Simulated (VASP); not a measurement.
Set up this calculation in VASP 6.6.1, as the native input.

```
Task                   : single point
Functional             : PBE
Potentials or basis    : VASP PAW PBE potentials, release 64 (Mg, O)
Cutoff                 : 600 eV
k mesh                 : 8 × 8 × 8
Occupations            : gaussian, width 0.01 eV
Spin                   : no spin polarisation
Dipole correction      : no
Further INCAR settings : ALGO = Normal; EDIFF = 1e-06; NBANDS = 11
```

The structure of MgO lies in POSCAR:

```
MgO
1.0
    0.0000000000      2.1685658366      2.1685658366
    2.1685658366      0.0000000000      2.1685658366
    2.1685658366      2.1685658366      0.0000000000
Mg O
1 1
Direct
    0.0000000000      0.0000000000      0.0000000000
    0.5000000000      0.5000000000      0.5000000000
```

One way to write it, as run:

INCAR

```
ALGO = Normal
EDIFF = 1E-6
ENCUT = 600
GGA = PE
GGA_COMPAT = False
ISIF = 2
ISMEAR = 0
LASPH = True
LCHARG = False
LREAL = False
LWAVE = False
NBANDS = 11
NELM = 120
PREC = Accurate
SIGMA = 0.01
```

KPOINTS

```
k-points
0
Gamma
  8 8 8
```

Potentials or basis: VASP PAW PBE potentials, release 64 (Mg, O).

Command:

```sh
$ cat potpaw_PBE.64/Mg/POTCAR potpaw_PBE.64/O/POTCAR > POTCAR
$ mpirun -np 1 vasp_std > vasp.out
```

It gave:

| Property | Result |
| --- | --- |
| Pressure | -8.7 GPa |
| Band gap on the k mesh | 3.92 eV |

Caveat: the cell stands under tension.

Wall time 6.8 s on 1 thread of Intel(R) Xeon(R) Platinum 8488C (Sapphire Rapids), with other jobs on the host, peak memory 0.15 GiB.
